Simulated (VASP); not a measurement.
Here is a VASP 6.6.1 calculation.

INCAR

```
SYSTEM = SiTeS
ALGO = Normal
DIPOL = 0.5 0.5 0.500
EDIFF = 1E-7
EDIFFG = -0.005
ENCUT = 500
GGA = PE
GGA_COMPAT = .FALSE.
IBRION = 2
IDIPOL = 3
ISIF = 3
ISMEAR = -1
LASPH = .TRUE.
LATTICE_CONSTRAINTS = .TRUE. .TRUE. .FALSE.
LCHARG = .FALSE.
LDIPOL = .TRUE.
LREAL = .FALSE.
LWAVE = .FALSE.
NELM = 120
NELMDL = -8
NELMIN = 4
NSW = 80
PREC = Accurate
SIGMA = 0.02
```

File KPOINTS:

```
k-points
0
G
  12 12 1
  0 0 0
```

File POSCAR:

```
SiTeS
1.0
    3.4724367600      0.0000000000      0.0000000000
   -1.7362183800      3.0072184472      0.0000000000
    0.0000000000      0.0000000000     18.0000000000
Si S Te
1 1 1
Direct
    0.0000000000      0.0000000000      0.5000000000
    0.3333333333      0.6666666667      0.5783879503
    0.6666666667      0.3333333333      0.4216120497
```

Potentials or basis: VASP PAW PBE potentials, release 64 (Si, S, Te).

Run with:

```bash
$ cat potpaw_PBE.64/Si/POTCAR potpaw_PBE.64/S/POTCAR potpaw_PBE.64/Te/POTCAR > POTCAR
$ mpirun -np 1 vasp_std > vasp.out
```

Task: What does it give for the band gap on the k mesh?

Result: Zero (bands 8 and 9 overlap by 1.19 eV).

Task: What does it give for the relaxed cell?

Result: a = 3.522 Å, b = 3.522 Å, c = 18.000 Å, α = 90.00°, β = 90.00°, γ = 120.00°.

Task: Predict the space group after relaxing (to 0.1 Å).

Result: P3m1 (No. 156).

Forces on the atoms (eV/Å):
```
Si   0.000  0.000  0.000
S    0.000  0.000 -0.002
Te   0.000  0.000  0.002
```

Caveat: the relaxation moved the vacuum too, so the length across it says nothing of the material; spin-orbit coupling is left out, which moves the levels of the heavy elements.

Cost: the PBE cell relaxation behind this (3 atoms in its input) took 8.4 min (wall time) on one MPI rank of Intel Xeon Platinum 8488C (Sapphire Rapids). The host was shared with other jobs.
